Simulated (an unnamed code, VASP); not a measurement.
**One calculation of AlCl2F, two programs**

```
Al Cl F
1.0
     3.15195    0.00000    0.00000
     0.00000    3.15195    0.00000
     0.00000    0.00000    6.06625
Al Cl F
1 2 1
Direct
  0.00000 0.00000 0.50000
  0.50000 0.50000 0.26500
  0.50000 0.50000 0.73500
  0.00000 0.00000 0.00000
```

Change from the starting cell: species swapped into the MnAlPd2 type (P4/mmm, No. 123).

Alike in both runs: task relaxation of cell and atoms; functional PBE; k mesh 14 × 14 × 8; occupations gaussian, width 0.1 eV; no spin polarisation.

|  | VASP | unnamed code |
| --- | --- | --- |
| version | VASP 6.6.1 | unnamed code |
| potentials or method | VASP PAW PBE potentials, release 64 (Al, Cl, F) | scalar-relativistic, plane waves, PAW |
| plane-wave cutoff (eV) | 600 | 420 |
| valence electrons in the cell | 24 | 24 |

```tsv
	VASP	unnamed code	unnamed code less VASP
gap on the k mesh at the Fermi level, each at its own relaxed structure (eV)	none	none	-
relaxed volume (Å³/atom)	15.00	15.04	+0.038
relaxed length of the cell vector where the two differ most in proportion (Å)	3.149	3.153	+0.0040
```

A gap of «none» marks a metal or a gap that the smearing closes.

Time and hardware:

|  | VASP | unnamed code |
| --- | --- | --- |
| wall time | not given | 16 s |
| run on | 1 core | 1 thread |
| processor | virtual AMD Turin | AMD EPYC 9R45 (Zen 5) |
| launch command | `mpirun -np 1 vasp_std > vasp.out` | `dft run input.yaml --threads 1 --pin off --max-ram 2560MiB --backend cpu --events-out ev --progress --plain --runs-dir out` |

Each run was timed once on a shared host, so it is rough. The unnamed code's time covers its whole relaxation, of 5 steps. The unnamed code was a development build.
